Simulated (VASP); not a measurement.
# Al9N in VASP: further runs, part 2 of 2

VASP 6.6.1. Earlier steps stand in the parts before.

## (4) Single point, PBE

File INCAR:

```
SYSTEM = Al9N
PREC = Accurate ; ENCUT = 520
EDIFF = 1E-7 ; ISMEAR = 0
SIGMA = 0.1 ; LREAL = .FALSE.
LASPH = .TRUE. ; NELM = 60
ALGO = Normal ; ISIF = 2
LWAVE = .FALSE. ; LCHARG = .FALSE.
LDIPOL = .TRUE. ; IDIPOL = 3
DIPOL = 0.5 0.5 0.422 ; GGA = PE
NBANDS = 27
```

File KPOINTS:

```
regular mesh
0
G
  9 9 1
  0 0 0
```

File POSCAR:

```
Al9N
1.0
    2.8535431553      0.0000000000      0.0000000000
   -1.4267715776      2.4712408633      0.0000000000
    0.0000000000      0.0000000000     34.2605581613
Al N
9 1
Direct
    0.3333333333      0.6666666666      0.1167523302
    0.0000000000      0.0000000000      0.1852090271
    0.6666666667      0.3333333334      0.2536657239
    0.0000000000      0.0000000000      0.3221224208
    0.3333333333      0.6666666666      0.3899858396
    0.0000000000      0.0000000000      0.4578168550
    0.6666666667      0.3333333334      0.5268325041
    0.0000000000      0.0000000000      0.5950901740
    0.3333333333      0.6666666666      0.6643370506
    0.6666666667      0.8333333334      0.7101707963
```

Potentials or basis: VASP PAW PBE potentials, release 64 (Al, N).

Started as:

```sh
> cat potpaw_PBE.64/Al/POTCAR potpaw_PBE.64/N/POTCAR > POTCAR
> mpirun -np 1 vasp_std > vasp.out
```

OUTCAR:

```text
SYSTEM = Al9N
   PREC = Accurate
   ENCUT = 520
   EDIFF = 1E-7
   ISMEAR = 0
   LREAL = .FALSE.
   LASPH = .TRUE.
   NELM = 60
   ISIF = 2
   GGA = PE

 ion  position               nearest neighbor table
   1  0.333  0.667  0.117-   2 2.87   2 2.87   2 2.87
   2  0.000  0.000  0.185-   3 2.87   3 2.87   3 2.87   1 2.87   1 2.87   1 2.87
   3  0.667  0.333  0.254-   2 2.87   2 2.87   2 2.87   4 2.87   4 2.87   4 2.87
   4  0.000  0.000  0.322-   5 2.85   5 2.85   5 2.85   3 2.87   3 2.87   3 2.87
   5  0.333  0.667  0.390-   6 2.85   6 2.85   6 2.85   4 2.85   4 2.85   4 2.85
   6  0.000  0.000  0.458-   5 2.85   5 2.85   5 2.85   7 2.88   7 2.88   7 2.88
   7  0.667  0.333  0.527-   8 2.86   8 2.86   8 2.86   6 2.88   6 2.88   6 2.88
   8  0.000  0.000  0.595-   7 2.86   7 2.86   7 2.86   9 2.89   9 2.89   9 2.89
   9  0.333  0.667  0.664-  10 1.77   8 2.89   8 2.89   8 2.89
  10  0.667  0.833  0.710-   9 1.77

  LATTYP: Found a hexagonal cell.
 ALAT       =     2.8535431553
 C/A-ratio  =    12.0063220693

  Lattice vectors:

 A1 = (   2.8535431553,   0.0000000000,   0.0000000000)
 A2 = (  -1.4267715776,   2.4712408633,   0.0000000000)
 A3 = (   0.0000000000,   0.0000000000,  34.2605581613)

Analysis of symmetry for initial positions (statically):
=====================================================================
 Subroutine PRICEL returns:
 Original cell was already a primitive cell.

 Routine SETGRP: Setting up the symmetry group for a
 hexagonal supercell.

 Subroutine GETGRP returns: Found  2 space group operations
 (whereof  2 operations were pure point group operations)
 out of a pool of 24 trial point group operations.

The static configuration has the point symmetry C_1h.

Analysis of symmetry for dynamics (positions and initial velocities):
=====================================================================
 Subroutine PRICEL returns:
[... 157 lines left out ...]
  energy-cutoff  :      520.00
  volume of cell :      241.60
 maximum number of plane-waves:      6547
 NGX is ok and might be reduce to    24

 number of electron      32.0000000 magnetization

 dipolmoment           0.000000      0.000000      0.166596 electrons x Angstroem

 Free energy of the ion-electron system (eV)
  ---------------------------------------------------
  ext. energy  EPLUGINS =         0.00000000
  ---------------------------------------------------
  free energy    TOTEN  =       -38.14024294 eV

  energy without entropy =      -38.10791682  energy(sigma->0) =      -38.12407988

 E-fermi :   2.7408     XC(G=0):  -7.1392

 val. band max:        2.7290751991   @ k =   0.4444   0.0000   0.0000
 cond. band min:       2.7424568725   @ k =   0.3333   0.1111   0.0000
 fundamental gap:      0.0133816734
 Fermi energy:         2.7407889544

 k-point     1 :       0.0000    0.0000    0.0000
  band No.  band energies     occupation
      1     -11.5190      2.00000
      2      -8.3154      2.00000
      3      -8.0410      2.00000
      4      -7.6607      2.00000
      5      -7.0677      2.00000
      6      -6.3339      2.00000
[... 709 lines left out ...]
     26       4.6604      0.00000
     27       5.1502      0.00000

 [... further k-points ...]

------------------------ aborting loop because EDIFF is reached ----------------------------------------

 vacuum level on the upper side and lower side of the slab       (xc-potential included)         1.982        -2.269

  FORCE on cell =-STRESS in cart. coord.  units (eV):
  Direction    XX          YY          ZZ          XY          YZ          ZX
  --------------------------------------------------------------------------------------
  -------------------------------------------------------------------------------------
  Total       -1.0623919     -1.2692536      0.1071536      0.1791475      1.2059327      2.0887365
  in kB       -7.0453308     -8.4171496      0.7105968      1.1880299      7.9972324     13.8516111
  external PRESSURE =      -4.9172945 kB  Pullay stress =       0.0000000 kB

 VOLUME and BASIS-vectors are now :
 -----------------------------------------------------------------------------
  energy-cutoff  :      520.00
  volume of cell :      241.60
      direct lattice vectors                 reciprocal lattice vectors
     2.853543155  0.000000000  0.000000000     0.350441520  0.202327506  0.000000000
    -1.426771578  2.471240863  0.000000000     0.000000000  0.404655012  0.000000000
     0.000000000  0.000000000 34.260558161     0.000000000  0.000000000  0.029188083

 POSITION                                       TOTAL-FORCE (eV/Angst)
 -----------------------------------------------------------------------------------
      0.00000      1.64749      4.00000         0.000409      0.000236     -0.068185
      0.00000      0.00000      6.34536        -0.002675     -0.001544      0.042210
      1.42677      0.82375      8.69073         0.001151      0.000664     -0.025451
      0.00000      0.00000     11.03609        -0.006716     -0.003878      0.004484
      0.00000      1.64749     13.36113         0.012847      0.007417      0.029586
      0.00000      0.00000     15.68506        -0.008738     -0.005045      0.137807
      1.42677      0.82375     18.04958        -0.003945     -0.002278     -0.214504
      0.00000      0.00000     20.38812         0.099206      0.057276      0.255976
      0.00000      1.64749     22.76056        -1.533582     -0.885414     -0.205724
      0.71339      2.05937     24.33085         1.442043      0.832564      0.043801
 -----------------------------------------------------------------------------------
    total drift:                               -0.000297     -0.000171     -0.000072

  FREE ENERGIE OF THE ION-ELECTRON SYSTEM (eV)
  ---------------------------------------------------
  free  energy   TOTEN  =       -38.1402429367 eV

  energy  without entropy=      -38.1079168158  energy(sigma->0) =      -38.12407988

 vacuum level on the upper side and lower side of the slab        10.963         6.644
```

It took 16 min on 1 thread of Intel Xeon Platinum 8375C at 2.90GHz (Ice Lake), shared host; peak memory 0.42 GiB.

What came out:

```
Free energy            : -38.1402 eV
Largest force          : 1.783 eV/Å
Band gap on the k mesh : zero (bands 16 and 17 overlap by 2.36 eV)
```

Forces on the atoms (eV/Å):
```
Al   0.000  0.000 -0.068
Al  -0.003 -0.002  0.042
Al   0.001  0.001 -0.025
Al  -0.007 -0.004  0.004
Al   0.013  0.007  0.030
Al  -0.009 -0.005  0.138
Al  -0.004 -0.002 -0.215
Al   0.099  0.057  0.256
Al  -1.534 -0.885 -0.206
N    1.442  0.833  0.044
```

## (5) Summary

```csv
cell,gap on the mesh (eV),largest force (eV/Å)
"as given, atomic positions A",none,0.21
"as given, atomic positions B",none,1.73
"as given, atomic positions C",none,1.78
```

Alike in all rows: task single point; level PBE; potentials or basis VASP PAW PBE potentials, release 64 (Al, N); no spin polarisation; k mesh 9 × 9 × 1; cutoff (eV) 520; smearing gaussian 0.1 eV.

Absolute energies hang on the potentials; compare differences alone.

The gap in the log of VASP goes by the Fermi energy; the results here count the filled bands.